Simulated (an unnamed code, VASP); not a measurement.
## One calculation of PtBr2, two programs

Contents of INCAR:

```
SYSTEM = PtBr2
PREC = Accurate
ENCUT = 600
EDIFF = 1E-6
ISMEAR = 0
SIGMA = 0.1
LREAL = .FALSE.
LASPH = .TRUE.
NELM = 150
ALGO = Fast
ISIF = 3
LWAVE = .FALSE.
LCHARG = .FALSE.
ISPIN = 2
MAGMOM = 1.01 0.36 0.36
LORBIT = 11
LMAXMIX = 4
GGA = PE
IBRION = 2
NSW = 100
EDIFFG = -0.01
```

File KPOINTS:

```
Automatic mesh
0
G
  12 12 12
  0 0 0
```

File POSCAR:

```
PtBr2
1.0
    0.0000000000      3.3162839196      3.3162839196
    3.3162839196      0.0000000000      3.3162839196
    3.3162839196      3.3162839196      0.0000000000
Pt Br
1 2
Direct
    0.0000000000      0.0000000000      0.0000000000
    0.2500000000      0.2500000000      0.2500000000
    0.7500000000      0.7500000000      0.7500000000
```

Input for the unnamed code:

```yaml
crystal:
  lattice:
    - [0.0, 3.3162839196, 3.3162839196]
    - [3.3162839196, 0.0, 3.3162839196]
    - [3.3162839196, 3.3162839196, 0.0]
  atoms:
    - { symbol: Pt, position: [0.0, 0.0, 0.0], spin: 1.01 }
    - { symbol: Br, position: [0.25, 0.25, 0.25], spin: 0.36 }
    - { symbol: Br, position: [0.75, 0.75, 0.75], spin: 0.36 }
basis:
  ecutwfc: 420
kpoints:
  mp_grid: { grid: [12, 12, 12] }
hamiltonian:
  xc: pbe
scf:
  occupations: { method: gaussian, width: 0.1 }
output:
  forces: true
  stress: true
  eigenvalues: true
  populations: true
magnetization:
  spin_polarized: true
relax:
  adjacent_minimum: "off"
  f_tol: 0.01
  max_steps: 80
  cell: { stress_tol: 0.05 }
```

Alike in both runs: task relaxation of cell and atoms; functional PBE; k mesh 12 × 12 × 12; occupations gaussian, width 0.1 eV; collinear spin.

|  | VASP | unnamed code |
| --- | --- | --- |
| version | VASP 6.6.1 | unnamed code |
| potentials or method | VASP PAW PBE potentials, release 64 (Pt, Br) | scalar-relativistic, plane waves, PAW |
| plane-wave cutoff (eV) | 600 | 420 |
| valence electrons in the cell | 24 | 32 |

```tsv
	VASP	unnamed code	unnamed code less VASP
gap on the k mesh at the Fermi level, each at its own relaxed structure (eV)	none	none	-
net moment per atom (μB)	0.59	0.59	-0.002
size of the moment on the site where the two differ most (μB)	0.33	0.35	+0.017
relaxed volume (Å³/atom)	24.46	24.48	+0.018
relaxed length of the cell vector where the two differ most in proportion (Å)	4.699	4.700	+0.0012
```

Site moments also hang on the region over which each program counts them. A gap of «none» marks a metal or a gap that the smearing closes. VASP's potentials hold 24 valence electrons a cell and the unnamed code's 32, so a difference there can come from the potentials and not from the codes.

Neither program's run includes spin-orbit coupling.

How long it took:

|  | unnamed code | VASP |
| --- | --- | --- |
| wall time | 26 s | not given |
| run on | 1 thread | 1 core |
| processor | Intel Xeon 6975P-C (Granite Rapids) | virtual AMD Turin |
| launch command | `dft run input.yaml --threads 1 --pin off --max-ram 2560MiB --backend cpu --events-out ev --progress --plain --runs-dir out` | `mpirun -np 1 vasp_std > vasp.out` |

Each run was timed once on a host shared with other jobs, which can slow it. The unnamed code's time covers its whole relaxation, of 4 steps. The unnamed code was a development build.
